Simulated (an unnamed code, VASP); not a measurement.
One calculation of LaH3O3, two programs

```
La H O
1.0
     6.55209    0.00000    0.00000
    -3.27604    5.67427    0.00000
     0.00000    0.00000    3.84088
La H O
2 6 6
Cartesian
  0.0000 3.7828 0.9602
  3.2760 1.8914 2.8807
  1.3379 0.8169 0.9602
  -0.0385 1.5671 2.8807
  5.1757 0.7503 0.9602
  1.9381 4.8574 2.8807
  3.3145 4.1071 0.9602
  -1.8996 4.9240 2.8807
  1.5505 1.7558 0.9602
  -0.7453 2.2207 2.8807
  4.2562 0.4649 0.9602
  1.7255 3.9184 2.8807
  4.0214 3.4536 0.9602
  -0.9802 5.2094 2.8807
```

Alike in both runs: functional r2SCAN; k mesh 6 × 6 × 6; occupations gaussian, width 0.02 eV; no spin polarisation.

The unnamed code relaxed the structure, and its values are those at the end. VASP's run is a single point on that final structure, the one shown.

|  | VASP | unnamed code |
| --- | --- | --- |
| version | VASP 6.6.1 | unnamed code |
| potentials or method | VASP PAW PBE potentials, release 64 (La, H, O) | scalar-relativistic, plane waves, PAW |
| plane-wave cutoff (eV) | 520 | 500 |
| valence electrons in the cell | 64 | 64 |

```csv
,VASP,unnamed code,unnamed code less VASP
gap on the k mesh at the Fermi level (eV),4.23,4.28,+0.054
least direct gap on the mesh (eV),4.23,4.28,+0.054
pressure (GPa),-0.1,0.0,+0.11
rms of the force components (eV/Å),0.100,0.001,-0.0993
```

VASP's potentials were made for PBE, not for r2SCAN.

Neither program's run includes spin-orbit coupling.

Run times:

|  | unnamed code | VASP |
| --- | --- | --- |
| wall time | 71 s | not given |
| run on | 4 threads | 1 core |
| processor | Intel Xeon at 2.7 GHz | Intel Xeon 6975P-C (Granite Rapids) |
| launch command | `dft run input.yaml --threads 4 --pin off --max-ram 10240MiB --backend cpu --events-out ev --progress --plain --runs-dir out` | `mpirun -np 1 vasp_std > vasp.out` |

Each run was timed once on a shared host, so it is rough. The unnamed code's time covers its whole relaxation, of 6 steps. The unnamed code was a development build.
